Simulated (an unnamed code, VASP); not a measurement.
**Two plane-wave programs on SbP5**

INCAR

```
SYSTEM = SbP5
  ALGO = Normal
  EDIFF = 1E-7
  EDIFFG = -0.01
  ENCUT = 600
  GGA = PE
  IBRION = 2
  ISIF = 3
  ISMEAR = 0
  LASPH = .TRUE.
  LCHARG = .FALSE.
  LREAL = .FALSE.
  LWAVE = .FALSE.
  NELM = 60
  NSW = 100
  PREC = Accurate
  SIGMA = 0.1
```

Contents of KPOINTS:

```
k-points
0
G
  12 12 8
  0 0 0
```

Contents of POSCAR:

```
SbP5
1.0
    4.8055822792      0.0000000000      0.0000000000
   -2.4027911396      4.1617563338      0.0000000000
    0.0000000000      0.0000000000      5.3354307885
Sb P
1 5
Direct
    0.0000000000      0.0000000000      0.5000000000
    0.3333333333      0.6666666667      0.7147656721
    0.6666666667      0.3333333333      0.7147656721
    0.6666666667      0.3333333333      0.2852343279
    0.3333333333      0.6666666667      0.2852343279
    0.0000000000      0.0000000000      0.0000000000
```

Input for the unnamed code:

```yaml
crystal:
  lattice:
    - [4.8055822792, 0.0, 0.0]
    - [-2.4027911396, 4.1617563338, 0.0]
    - [0.0, 0.0, 5.3354307885]
  atoms:
    - { symbol: Sb, position: [0.0, 0.0, 0.5] }
    - { symbol: P, position: [0.3333333333, 0.6666666667, 0.7147656721] }
    - { symbol: P, position: [0.6666666667, 0.3333333333, 0.7147656721] }
    - { symbol: P, position: [0.6666666667, 0.3333333333, 0.2852343279] }
    - { symbol: P, position: [0.3333333333, 0.6666666667, 0.2852343279] }
    - { symbol: P, position: [0.0, 0.0, 0.0] }
basis:
  ecutwfc: 420
kpoints:
  mp_grid: { grid: [12, 12, 8] }
hamiltonian:
  xc: pbe
scf:
  occupations: { method: gaussian, width: 0.1 }
output:
  forces: true
  stress: true
  eigenvalues: true
relax:
  adjacent_minimum: "off"
  f_tol: 0.01
  max_steps: 80
  cell: { stress_tol: 0.05 }
```

Alike in both runs: task relaxation of cell and atoms; functional PBE; k mesh 12 × 12 × 8; occupations gaussian, width 0.1 eV; no spin polarisation.

```csv
,VASP,unnamed code
version,VASP 6.6.1,unnamed code
potentials or method,"VASP PAW PBE potentials, release 64 (Sb, P)","scalar-relativistic, plane waves, PAW"
plane-wave cutoff (eV),600,420
valence electrons in the cell,30,40
```

The unnamed code gave:

| Item | Value |
| --- | --- |
| gap on the k mesh at the Fermi level, each at its own relaxed structure (eV) | none |
| relaxed volume (Å³/atom) | 18.15 |
| relaxed length of the cell vector where the two differ most in proportion (Å) | 5.433 |

Question: Estimate VASP's values.

Answer: gap on the k mesh at the Fermi level, each at its own relaxed structure (eV): none; relaxed volume (Å³/atom): 18.15; relaxed length of the cell vector where the two differ most in proportion (Å): 5.434.

A gap of «none» marks a metal or a gap that the smearing closes. VASP's potentials hold 30 valence electrons a cell and the unnamed code's 40, so a difference there can come from the potentials and not from the codes.

Neither program's run includes spin-orbit coupling.

Time and hardware:

- unnamed code: 114 s of wall time on 1 thread of an Intel Xeon at 2.7 GHz, started by `dft run input.yaml --threads 1 --pin off --max-ram 2560MiB --backend cpu --events-out ev --progress --plain --runs-dir out`.

Each run was timed once on a host shared with other jobs, which can slow it. The unnamed code's time covers its whole relaxation, of 6 steps. The unnamed code was a development build.
